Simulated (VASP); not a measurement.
# CoW3 (P4/mmm) in VASP: further runs

Runs on CoW3. Level: PBEsol. Tasks: single point.

Everything below comes from runs of VASP 6.6.1. Logs are shortened: lines on timing, memory, paths and dates and some standing lists are left out, and cuts for length are marked.

## (1) The cell of the first run

The structure is tetragonal, space group P4/mmm (No. 123). The conventional cell has a = 3.858 Å, b = 3.858 Å, c = 3.762 Å, α = 90.00°, β = 90.00°, γ = 90.00°. Co (site symmetry 4/mmm) has 12 W at 2.69 to 2.73 Å within 3.6 Å. Within 3.6 Å of W (site symmetry mmm) lie 4 Co at 2.69 Å and 8 W at 2.69 to 2.73 Å. W (site symmetry 4/mmm) has 8 W at 2.69 Å and 4 Co at 2.73 Å within 3.6 Å.

## (2) Single point, PBEsol (strain +0.000 along x and y, -0.025 along z)

Input file INCAR:

```
PREC = Accurate
ENCUT = 520
EDIFF = 1E-7
ISMEAR = 0
SIGMA = 0.15
LREAL = F
LASPH = T
NELM = 60
ALGO = Fast
ISIF = 2
LWAVE = F
LCHARG = F
GGA = PS
NBANDS = 34
```

Input file KPOINTS:

```
regular mesh
0
Gamma
  12 12 12
```

Input file POSCAR:

```
CoW3
1.0
    3.8582449768      0.0000000000      0.0000000000
    0.0000000000      3.8582449768      0.0000000000
    0.0000000000      0.0000000000      3.7617888524
Co W
1 3
Direct
    0.0000000000      0.0000000000      0.0000000000
    0.0000000000      0.5000000000      0.5000000000
    0.5000000000      0.0000000000      0.5000000000
    0.5000000000      0.5000000000      0.0000000000
```

Potentials or basis: VASP PAW PBE potentials, release 64 (Co, W_sv).

The run is started by

```sh
> cat potpaw_PBE.64/Co/POTCAR potpaw_PBE.64/W_sv/POTCAR > POTCAR
> mpirun -np 1 vasp_std > vasp.out
```

OUTCAR:

```text
PREC = Accurate
   ENCUT = 520
   EDIFF = 1E-7
   ISMEAR = 0
   LREAL = F
   LASPH = T
   NELM = 60
   ISIF = 2
   GGA = PS

 ion  position               nearest neighbor table
   1  0.000  0.000  0.000-   2 2.69   3 2.69   2 2.69   3 2.69   2 2.69   2 2.69   3 2.69   3 2.69
                             4 2.73   4 2.73   4 2.73   4 2.73
   2  0.000  0.500  0.500-   1 2.69   4 2.69   1 2.69   4 2.69   1 2.69   1 2.69   4 2.69   4 2.69
                             3 2.73   3 2.73   3 2.73   3 2.73
   3  0.500  0.000  0.500-   1 2.69   4 2.69   1 2.69   4 2.69   4 2.69   4 2.69   1 2.69   1 2.69
                             2 2.73   2 2.73   2 2.73   2 2.73
   4  0.500  0.500  0.000-   2 2.69   3 2.69   2 2.69   3 2.69   3 2.69   3 2.69   2 2.69   2 2.69
                             1 2.73   1 2.73   1 2.73   1 2.73

  LATTYP: Found a simple tetragonal cell.
 ALAT       =     3.8582449768
 C/A-ratio  =     0.9750000000

  Lattice vectors:

 A1 = (   3.8582449768,   0.0000000000,   0.0000000000)
 A2 = (   0.0000000000,   3.8582449768,   0.0000000000)
 A3 = (   0.0000000000,   0.0000000000,   3.7617888524)

Analysis of symmetry for initial positions (statically):
=====================================================================
 Subroutine PRICEL returns:
 Original cell was already a primitive cell.

 Routine SETGRP: Setting up the symmetry group for a
 simple tetragonal supercell.

 Subroutine GETGRP returns: Found 16 space group operations
 (whereof 16 operations were pure point group operations)
 out of a pool of 16 trial point group operations.

The static configuration has the point symmetry D_4h.

Analysis of symmetry for dynamics (positions and initial velocities):
=====================================================================
 Subroutine PRICEL returns:
 Original cell was already a primitive cell.

 Routine SETGRP: Setting up the symmetry group for a
 simple tetragonal supercell.

 Subroutine GETGRP returns: Found 16 space group operations
 (whereof 16 operations were pure point group operations)
 out of a pool of 16 trial point group operations.

The dynamic configuration has the point symmetry D_4h.

 Subroutine INISYM returns: Found 16 space group operations
 (whereof 16 operations are pure point group operations),
 and found     1 'primitive' translations

----------------------------------------------------------------------------------------

                                     Primitive cell

  volume of cell :      55.9982

  direct lattice vectors                    reciprocal lattice vectors
     3.858244977  0.000000000  0.000000000     0.259185201  0.000000000  0.000000000
     0.000000000  3.858244977  0.000000000     0.000000000  0.259185201  0.000000000
     0.000000000  0.000000000  3.761788852     0.000000000  0.000000000  0.265830975

  length of vectors
     3.858244977  3.858244977  3.761788852     0.259185201  0.259185201  0.265830975

  position of ions in fractional coordinates (direct lattice)
     0.000000000  0.000000000  0.000000000
     0.000000000  0.500000000  0.500000000
     0.500000000  0.000000000  0.500000000
     0.500000000  0.500000000  0.000000000

  ion indices of the primitive-cell ions
   primitive index   ion index
                 1           1
                 2           2
                 3           3
                 4           4

----------------------------------------------------------------------------------------

 KPOINTS: regular mesh

Automatic generation of k-mesh.
 Grid dimensions read from file:
 generate k-points for:   12   12   12

 Generating k-lattice:

  Cartesian coordinates                     Fractional coordinates (reciprocal lattice)
     0.021598767  0.000000000  0.000000000     0.083333333  0.000000000  0.000000000
     0.000000000  0.021598767  0.000000000     0.000000000  0.083333333  0.000000000
     0.000000000  0.000000000  0.022152581     0.000000000  0.000000000  0.083333333

  Length of vectors
     0.021598767  0.021598767  0.022152581

  Shift w.r.t. Gamma in fractional coordinates (k-lattice)
     0.000000000  0.000000000  0.000000000

 Subroutine IBZKPT returns following result:
 ===========================================

 Found    196 irreducible k-points:

 Following reciprocal coordinates:
            Coordinates               Weight
  0.000000  0.000000  0.000000      1.000000
  0.083333  0.000000  0.000000      4.000000
  0.166667  0.000000  0.000000      4.000000
  0.250000  0.000000  0.000000      4.000000
  0.333333  0.000000  0.000000      4.000000
  0.416667  0.000000  0.000000      4.000000
[... 16 lines left out ...]
  0.333333  0.333333  0.000000      4.000000
  0.416667  0.333333  0.000000      8.000000
 [... further k-points ...]
   k-points           NKPTS =    196   k-points in BZ     NKDIM =    196   number of bands    NBANDS=     34
   number of dos      NEDOS =    301   number of ions     NIONS =      4
   total plane-waves  NPLWV =  25200
   dimension x,y,z NGX =    30 NGY =   30 NGZ =   28
   dimension x,y,z NGXF=    60 NGYF=   60 NGZF=   56
   ions per type =               1   3
   NGX,Y,Z   is equivalent  to a cutoff of  12.93, 12.93, 12.37 a.u.
   NGXF,Y,Z  is equivalent  to a cutoff of  25.85, 25.85, 24.75 a.u.
 SYSTEM =  unknown system
   PREC   = accura    normal or accurate (medium, high low for compatibility)
   ISTART =      0    job   : 0-new  1-cont  2-samecut
   ICHARG =      2    charge: 1-file 2-atom 10-const
   ISPIN  =      1    spin polarized calculation?
   LNONCOLLINEAR =      F non collinear calculations
   LSORBIT =      F    spin-orbit coupling
   LASPH  =      T    aspherical Exc in radial PAW
   ENCUT  =  520.0 eV  38.22 Ry    6.18 a.u.   7.17  7.17  6.99*2*pi/ulx,y,z
   NELM   =     60;   NELMIN=  2; NELMDL= -5     # of ELM steps
   EDIFF  = 0.1E-06   stopping-criterion for ELM
   LREAL  =      F    real-space projection
   EDIFFG = 0.1E-05   stopping-criterion for IOM
   NSW    =      0    number of steps for IOM
   IBRION =     -1    ionic relax: 0-MD 1-quasi-New 2-CG
   NFREE  =      0    steps in history (QN), initial steepest desc. (CG)
   ISIF   =      2    stress and relaxation
   ISYM   =      2    0-nonsym 1-usesym 2-fastsym
   POTIM  = 0.5000    time-step for ionic-motion
   TEBEG  =    0.0;   TEEND  =   0.0 temperature during run
   PSTRESS=    0.0 pullay stress
   NELECT =      51.0000    total number of electrons
   NUPDOWN=      -1.0000    fix difference up-down
   EMIN   =  10.00;   EMAX   =-10.00  energy-range for DOS
   EFERMI =   0.00;   METHOD = LEGACY
   ISMEAR =     0;   SIGMA  =   0.15  broadening in eV -4-tet -1-fermi 0-gaus
   EFERMI_NEDOS =   21; number of points for ismear=-14 and -15
   IALGO  =     68    algorithm
   IMIX   =      4    mixing-type and parameters
     AMIX     =   0.40;   BMIX     =  1.00
     AMIX_MAG =   1.60;   BMIX_MAG =  1.00
  volume/ion in A,a.u.               =      14.00        94.47
  Fermi-wavevector in a.u.,A,eV,Ry     =   1.586866  2.998742 34.261419  2.518143
  Thomas-Fermi vector in A             =   2.686111
   LORBIT       =      0    0 simple, 1 ext, 2 COOP (PROOUT), +10 PAW based schemes
   GGA     = PS    functional components
   LHFCALC =     F    Hartree Fock is set to
   AEXX    =    0.0000 exact exchange contribution
   IVDW    =     0    specifies the selected vdW correction
   LEPSILON=     F    determine dielectric tensor
   LRPA    =     F    only Hartree local field effects (RPA)
 non-spin polarized calculation
 RMM-DIIS sequential band-by-band and
 Gauss-broadening in eV      SIGMA  =   0.15
  energy-cutoff  :      520.00
  volume of cell :       56.00
 maximum number of plane-waves:      1530
 NGX is ok and might be reduce to    30
   NGX = 15   NGY = 15   NGZ = 13

 number of electron      51.0000009 magnetization

 Free energy of the ion-electron system (eV)
  ---------------------------------------------------
  ext. energy  EPLUGINS =         0.00000000
  ---------------------------------------------------
  free energy    TOTEN  =       -48.11117055 eV

  energy without entropy =      -48.06042161  energy(sigma->0) =      -48.08579608

 E-fermi :  11.1822     XC(G=0): -13.9571

 val. band max:       11.1814701407   @ k =   0.2500   0.0833   0.2500
 cond. band min:      11.1859428673   @ k =   0.1667   0.0000   0.4167
 fundamental gap:      0.0044727266
 Fermi energy:        11.1821931218

 k-point     1 :       0.0000    0.0000    0.0000
  band No.  band energies     occupation
      1     -62.3781      2.00000
      2     -62.1881      2.00000
      3     -62.1429      2.00000
      4     -27.1966      2.00000
      5     -27.1966      2.00000
      6     -27.1864      2.00000
[... 26 lines left out ...]
     33      17.3814      0.00000
     34      18.0717      0.00000

 k-point     2 :       0.0833    0.0000    0.0000
  band No.  band energies     occupation
      1     -62.3749      2.00000
      2     -62.1903      2.00000
      3     -62.1438      2.00000
      4     -27.1858      2.00000
      5     -27.1784      2.00000
      6     -27.1749      2.00000
[... 26 lines left out ...]
     33      17.1656      0.00000
     34      18.0521      0.00000

 k-point     3 :       0.1667    0.0000    0.0000
  band No.  band energies     occupation
      1     -62.3657      2.00000
      2     -62.1972      2.00000
      3     -62.1460      2.00000
      4     -27.1549      2.00000
      5     -27.1417      2.00000
      6     -27.1245      2.00000
[... 26 lines left out ...]
     33      16.5954      0.00000
     34      18.3026      0.00000
[... 704 lines left out ...]
 k-point    23 :       0.3333    0.3333    0.0000
  band No.  band energies     occupation
      1     -62.2970      2.00000
      2     -62.2353      2.00000
      3     -62.1760      2.00000
      4     -27.1212      2.00000
      5     -26.8575      2.00000
      6     -26.8519      2.00000
[... 26 lines left out ...]
     33      15.3380      0.00000
     34      15.6383      0.00000

 k-point    24 :       0.4167    0.3333    0.0000
  band No.  band energies     occupation
      1     -62.2814      2.00000
      2     -62.2440      2.00000
      3     -62.1828      2.00000
      4     -27.0963      2.00000
      5     -26.9408      2.00000
      6     -26.7824      2.00000
[... 26 lines left out ...]
     33      14.9330      0.00000
     34      15.5859      0.00000

 [... further k-points ...]

------------------------ aborting loop because EDIFF is reached ----------------------------------------

  FORCE on cell =-STRESS in cart. coord.  units (eV):
  Direction    XX          YY          ZZ          XY          YZ          ZX
  --------------------------------------------------------------------------------------
  -------------------------------------------------------------------------------------
  Total        2.9542250      2.9542250      3.2312624      0.0000000      0.0000000      0.0000000
  in kB       84.5240175     84.5240175     92.4503993      0.0000000      0.0000000      0.0000000
  external PRESSURE =      87.1661448 kB  Pullay stress =       0.0000000 kB

 VOLUME and BASIS-vectors are now :
 -----------------------------------------------------------------------------
  energy-cutoff  :      520.00
  volume of cell :       56.00
      direct lattice vectors                 reciprocal lattice vectors
     3.858244977  0.000000000  0.000000000     0.259185201  0.000000000  0.000000000
     0.000000000  3.858244977  0.000000000     0.000000000  0.259185201  0.000000000
     0.000000000  0.000000000  3.761788852     0.000000000  0.000000000  0.265830975

 POSITION                                       TOTAL-FORCE (eV/Angst)
 -----------------------------------------------------------------------------------
      0.00000      0.00000      0.00000         0.000000      0.000000      0.000000
      0.00000      1.92912      1.88089         0.000000      0.000000      0.000000
      1.92912      0.00000      1.88089         0.000000      0.000000      0.000000
      1.92912      1.92912      0.00000         0.000000      0.000000      0.000000
 -----------------------------------------------------------------------------------
    total drift:                                0.000000      0.000000     -0.000000

  FREE ENERGIE OF THE ION-ELECTRON SYSTEM (eV)
  ---------------------------------------------------
  free  energy   TOTEN  =       -48.1111705535 eV

  energy  without entropy=      -48.0604216069  energy(sigma->0) =      -48.08579608
```

Run time: 3.7 min. Hardware: 1 thread of Intel Xeon 6975P-C (Granite Rapids), shared host; peak memory 0.39 GiB.

What came out:

- Free energy: -48.1112 eV
- Pressure: 8.7 GPa
- Band gap on the k mesh: zero (an odd number of electrons rules out a gap without spin polarisation)

Stress tensor (GPa, compression positive):
```
8.45 0.00 0.00
0.00 8.45 0.00
0.00 0.00 9.25
```

Caveat: the cell differs from its parent crystal (strain +0.000 along x and y, -0.025 along z); the cell stands under pressure; the PAW data sets were made with another functional, which shifts forces and pressure a little; spin-orbit coupling is left out, which moves the levels of the heavy elements; the run has no spin polarisation. Spin polarisation is off, so any magnetic state and its effect on volume and gap are missing.

## (3) Single point, PBEsol (strain -0.025 along x and y, +0.025 along z)

Input file INCAR:

```
SYSTEM = CoW3
  PREC = Accurate
  ENCUT = 520
  EDIFF = 1E-6
  ISMEAR = 0
  SIGMA = 0.15
  LREAL = .FALSE.
  LASPH = .TRUE.
  NELM = 80
  ALGO = Fast
  ISIF = 2
  LWAVE = .FALSE.
  LCHARG = .FALSE.
  GGA = PS
  NBANDS = 34
```

Input file KPOINTS:

```
regular mesh
0
G
  12 12 12
  0 0 0
```

Input file POSCAR:

```
CoW3
1.0
    3.7617888524      0.0000000000      0.0000000000
    0.0000000000      3.7617888524      0.0000000000
    0.0000000000      0.0000000000      3.9547011012
Co W
1 3
Direct
    0.0000000000      0.0000000000      0.0000000000
    0.0000000000      0.5000000000      0.5000000000
    0.5000000000      0.0000000000      0.5000000000
    0.5000000000      0.5000000000      0.0000000000
```

Potentials or basis: VASP PAW PBE potentials, release 64 (Co, W_sv).

The run is started by

```sh
> cat potpaw_PBE.64/Co/POTCAR potpaw_PBE.64/W_sv/POTCAR > POTCAR
> mpirun -np 1 vasp_std > vasp.out
```

It took 2.9 min on 1 thread of Intel Xeon 6975P-C (Granite Rapids), shared host; peak memory 0.39 GiB.

It converged, with:

| Quantity | Value |
| --- | --- |
| Free energy | -48.0966 eV |
| Pressure | 9.0 GPa |
| Band gap on the k mesh | zero (an odd number of electrons rules out a gap without spin polarisation) |

Stress tensor (GPa, compression positive):
```
9.99 0.00 0.00
0.00 9.99 0.00
0.00 0.00 7.14
```

Levels at points of the mesh, in eV from the Fermi level:
```
           k point  band 23  band 24  band 25  band 26  band 27  band 28
(0.00, 0.00, 0.00)     0.22     0.59     2.62     3.04     3.04     3.20
(0.50, 0.00, 0.00)    -1.04     0.17     0.20     0.29     0.82     0.96
(0.50, 0.50, 0.00)    -2.16    -1.90    -0.99     0.66     0.66     1.17
(0.00, 0.00, 0.50)    -1.26    -0.45     0.35     0.39     0.39     1.16
(0.50, 0.00, 0.50)    -2.02    -1.95    -1.03     0.55     0.56     0.96
(0.50, 0.50, 0.50)    -0.90    -0.46     0.55     0.55     0.62     1.39
```

Caveat: the cell differs from its parent crystal (strain -0.025 along x and y, +0.025 along z); the cell stands under pressure; the PAW data sets were made with another functional, which shifts forces and pressure a little; spin-orbit coupling is left out, which moves the levels of the heavy elements; the run has no spin polarisation. Spin polarisation is off, so any magnetic state and its effect on volume and gap are missing.

## (4) Single point, PBEsol (strain +0.050 along x and y, +0.000 along z)

Input file INCAR:

```
PREC = Accurate ; ENCUT = 520
EDIFF = 1E-7 ; ISMEAR = 0
SIGMA = 0.15 ; LREAL = F
LASPH = T ; NELM = 80
ALGO = Fast ; ISIF = 2
LWAVE = F ; LCHARG = F
GGA = PS ; NBANDS = 34
```

Input file KPOINTS:

```
regular mesh
0
Gamma
  12 12 12
```

Input file POSCAR:

```
CoW3
1.0
    4.0511572256      0.0000000000      0.0000000000
    0.0000000000      4.0511572256      0.0000000000
    0.0000000000      0.0000000000      3.8582449768
Co W
1 3
Direct
    0.0000000000      0.0000000000      0.0000000000
    0.0000000000      0.5000000000      0.5000000000
    0.5000000000      0.0000000000      0.5000000000
    0.5000000000      0.5000000000      0.0000000000
```

The run is started by

```sh
> cat potpaw_PBE.64/Co/POTCAR potpaw_PBE.64/W_sv/POTCAR > POTCAR
> mpirun -np 1 vasp_std > vasp.out
```

Run time: 5 min. Hardware: 1 thread of Intel Xeon 6975P-C (Granite Rapids), shared host; peak memory 0.43 GiB.

It converged, with:

| Quantity | Value |
| --- | --- |
| Free energy | -47.6978 eV |
| Pressure | -23.3 GPa |
| Band gap on the k mesh | zero (an odd number of electrons rules out a gap without spin polarisation) |

Stress tensor (GPa, compression positive):
```
-23.44   0.00   0.00
  0.00 -23.44   0.00
  0.00   0.00 -23.05
```

Levels at points of the mesh, in eV from the Fermi level:
| k point | band 22 | band 23 | band 24 | band 25 | band 26 | band 27 | band 28 | band 29 |
| --- | --- | --- | --- | --- | --- | --- | --- | --- |
| (0.00, 0.00, 0.00) | -0.71 | 0.19 | 0.46 | 2.46 | 2.46 | 2.58 | 2.65 | 2.65 |
| (0.50, 0.00, 0.00) | -1.67 | -0.99 | -0.16 | 0.26 | 0.26 | 0.48 | 0.90 | 1.59 |
| (0.50, 0.50, 0.00) | -1.68 | -1.68 | -1.62 | -0.87 | 0.49 | 0.49 | 0.81 | 0.81 |
| (0.00, 0.00, 0.50) | -1.80 | -0.81 | 0.08 | 0.08 | 0.47 | 0.77 | 0.93 | 1.46 |
| (0.50, 0.00, 0.50) | -1.80 | -1.79 | -1.60 | -0.82 | 0.52 | 0.55 | 1.05 | 1.07 |
| (0.50, 0.50, 0.50) | -0.89 | -0.46 | -0.46 | 0.35 | 0.39 | 0.39 | 0.88 | 2.07 |

Caveat: the cell differs from its parent crystal (strain +0.050 along x and y, +0.000 along z); the cell stands under tension; the PAW data sets were made with another functional, which shifts forces and pressure a little; spin-orbit coupling is left out, which moves the levels of the heavy elements; the run has no spin polarisation.

## (5) The runs side by side

```tsv
cell	further INCAR settings	gap on the mesh (eV)	pressure (GPa)
a = 3.858, b = 3.858, c = 3.762 Å, 4 atoms	ALGO = Fast; EDIFF = 1e-07; NBANDS = 34	none	8.7
a = 3.762, b = 3.762, c = 3.955 Å, 4 atoms	ALGO = Fast; EDIFF = 1e-06; NBANDS = 34	none	9.0
a = 4.051, b = 4.051, c = 3.858 Å, 4 atoms	ALGO = Fast; EDIFF = 1e-07; NBANDS = 34	none	-23.3
```

Alike in all rows: task single point; level PBEsol; potentials or basis VASP PAW PBE potentials, release 64 (Co, W_sv); no spin polarisation; k mesh 12 × 12 × 12; cutoff (eV) 520; smearing gaussian 0.15 eV.

Caveats: the PAW data sets were made with another functional, which shifts forces and pressure a little; spin-orbit coupling is left out, which moves the levels of the heavy elements; the run has no spin polarisation; the cell stands under pressure (at least some runs); the cell stands under tension (at least some runs).

Total energies depend on the potentials used, so only differences within one code and one set of settings carry meaning.
